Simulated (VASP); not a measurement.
Input of a VASP 6.6.1 run:

Contents of INCAR:

```
ALGO = Normal
EDIFF = 1E-7
EDIFFG = -0.01
ENCUT = 600
GGA = PE
GGA_COMPAT = F
IBRION = 2
ISIF = 4
ISMEAR = 0
LASPH = T
LCHARG = F
LREAL = F
LWAVE = F
NELM = 120
NELMIN = 4
NSW = 50
PREC = Accurate
SIGMA = 0.02
```

KPOINTS

```
k-points
0
Gamma
  8 8 12
```

Contents of POSCAR:

```
SiO2
1.0
    4.2779384052      0.0000000000      0.0000000000
    0.0000000000      4.2779384052      0.0000000000
    0.0000000000      0.0000000000      2.7171209670
Si O
2 4
Direct
    0.0000000000      0.0000000000      0.0000000000
    0.5000000000      0.5000000000      0.5000000000
    0.3069759206      0.3069759206      0.0000000000
    0.1930240794      0.8069759206      0.5000000000
    0.6930240794      0.6930240794      0.0000000000
    0.8069759206      0.1930240794      0.5000000000
```

Potentials or basis: VASP PAW PBE potentials, release 64 (Si, O).

Command:

```console
$ cat potpaw_PBE.64/Si/POTCAR potpaw_PBE.64/O/POTCAR > POTCAR
$ mpirun -np 1 vasp_std > vasp.out
```

Question: Predict the band gap on the k mesh.

Answer: 4.61 eV.

Step by step:
| step | energy change (eV) | largest force (eV/Å) | pressure (GPa) | volume (Å³) |
| --- | --- | --- | --- | --- |
| 1 | 0.0000 | 0.1825 | -8.54 | 49.73 |
| 2 | -0.0038 | 0.0347 | -7.57 | 49.73 |
| 3 | -0.0038 | 0.0301 | -7.59 | 49.73 |
| 4 | -0.0042 | 0.0068 | -7.40 | 49.73 |
| 5 | -0.0042 | 0.0001 | -7.43 | 49.73 |

A k mesh can miss the band edges.

Timing: the PBE cell relaxation behind this (6 atoms in its input) took 6 min of wall time on one MPI rank of virtual AMD Turin. The host was shared with other jobs.
